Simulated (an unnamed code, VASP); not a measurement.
# One calculation of TiTe2, two programs

Contents of INCAR:

```
ALGO = Normal
EDIFF = 1E-6
EDIFFG = -0.01
ENCUT = 600
GGA = PE
IBRION = 2
ISIF = 3
ISMEAR = -1
IVDW = 12
LASPH = T
LCHARG = F
LREAL = F
LWAVE = F
NELM = 80
NSW = 60
PREC = Accurate
SIGMA = 0.05
```

Contents of KPOINTS:

```
k-points
0
Gamma
  8 8 4
```

Contents of POSCAR:

```
TiTe2
1.0
    3.7770000000      0.0000000000      0.0000000000
   -1.8885000000      3.2709779501      0.0000000000
    0.0000000000      0.0000000000      6.4980000000
Te Ti
2 1
Direct
    0.3333333333      0.6666666667      0.7372000000
    0.6666666667      0.3333333333      0.2628000000
    0.0000000000      0.0000000000      0.0000000000
```

input.yaml

```yaml
crystal:
  lattice:
    - [3.777, 0.0, 0.0]
    - [-1.8885, 3.2709779501, 0.0]
    - [0.0, 0.0, 6.498]
  atoms:
    - { symbol: Te, position: [0.3333333333, 0.6666666667, 0.7372] }
    - { symbol: Te, position: [0.6666666667, 0.3333333333, 0.2628] }
    - { symbol: Ti, position: [0.0, 0.0, 0.0] }
hamiltonian:
  xc: pbe
  pseudopotentials: { kind: paw }
  dispersion: d3bj
kpoints:
  mp_grid: { grid: [8, 8, 4] }
scf:
  occupations: { method: fermi_dirac, width: 0.05 }
output:
  forces: true
  stress: true
relax:
  f_tol: 0.01
  max_steps: 40
  cell: { stress_tol: 0.05 }
```

Alike in both runs: task relaxation of cell and atoms; functional PBE; dispersion D3(BJ); k mesh 8 × 8 × 4; occupations fermi-dirac, width 0.05 eV; no spin polarisation.

|  | VASP | unnamed code |
| --- | --- | --- |
| version | VASP 6.6.1 | unnamed code |
| potentials or method | VASP PAW PBE potentials, release 64 (Te, Ti_sv) | unnamed-code PAW |
| plane-wave cutoff (eV) | 600 | 420 |
| valence electrons in the cell | 24 | 44 |

|  | VASP | unnamed code | unnamed code less VASP |
| --- | --- | --- | --- |
| relaxed volume (Å³/atom) | 25.16 | 25.17 | +0.002 |
| relaxed length of the cell vector where the two differ most in proportion (Å) | 6.348 | 6.350 | +0.0025 |

VASP's potentials hold 24 valence electrons a cell and the unnamed code's 44, so a difference there can come from the potentials and not from the codes.

Neither program's run includes spin-orbit coupling. Noted on the unnamed code's run: the plane-wave basis is chosen anew once the cell has moved, so the energies of steps on either side of that aren't comparable.

How long it took:

- unnamed code: 10 s of wall time on 2 threads of an Intel Xeon 6975P-C (Granite Rapids), started by `dft run input.yaml --threads 2 --pin off --max-ram 5632MiB --backend cpu --events-out ev --progress --plain --runs-dir out`.

Each time is that of a single run on a shared host, so it is rough. The unnamed code's time covers its whole relaxation, of 6 steps. The unnamed code was a development build.
